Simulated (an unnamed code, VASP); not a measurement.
## One calculation of WSe2, two programs

```
W Se
1.0
     3.31794    0.00000    0.00000
    -1.65897    2.87342    0.00000
     0.00000    0.00000   16.65814
W Se
1 2
Cartesian
  0.0000 0.0515 0.0000
  0.0000 1.8556 1.6623
  0.0000 1.8556 14.9959
```

Change from the starting cell: mode 6 (246.2 1/cm) frozen in, largest displacement -0.060 Å.

Alike in both runs: task single point; functional r2SCAN; k mesh 12 × 12 × 2; occupations gaussian, width 0.05 eV; no spin polarisation.

|  | VASP | unnamed code |
| --- | --- | --- |
| version | VASP 6.6.1 | unnamed code |
| potentials or method | VASP PAW PBE potentials, release 64 (W_sv, Se) | scalar-relativistic, plane waves, PAW |
| plane-wave cutoff (eV) | 520 | 500 |
| valence electrons in the cell | 26 | 46 |

|  | VASP | unnamed code | unnamed code less VASP |
| --- | --- | --- | --- |
| gap on the k mesh at the Fermi level (eV) | 1.62 | 1.62 | +0.002 |
| least direct gap on the mesh (eV) | 1.62 | 1.62 | +0.002 |
| rms of the force components (eV/Å) | 0.883 | 0.881 | -0.0024 |

VASP's potentials were made for PBE, not for r2SCAN. Atom by atom the forces differ by 0.021 eV/Å (rms over components). VASP's potentials hold 26 valence electrons a cell and the unnamed code's 46, so a difference there can come from the potentials and not from the codes.

Spin-orbit coupling is off throughout.

How long it took:

|  | VASP | unnamed code |
| --- | --- | --- |
| wall time | not given | 34 s |
| run on | 1 core | 2 threads |
| processor | Intel Xeon 6975P-C (Granite Rapids) | Intel Xeon Platinum 8259CL (Skylake/Cascade Lake) |
| launch command | `mpirun -np 1 vasp_std > vasp.out` | `dft run input.yaml --threads 2 --pin off --max-ram 5120MiB --backend cpu --events-out ev --progress --plain --runs-dir out` |

Each run was timed once on a host shared with other jobs, which can slow it. A time includes anything else that the run computed. The unnamed code was a development build.
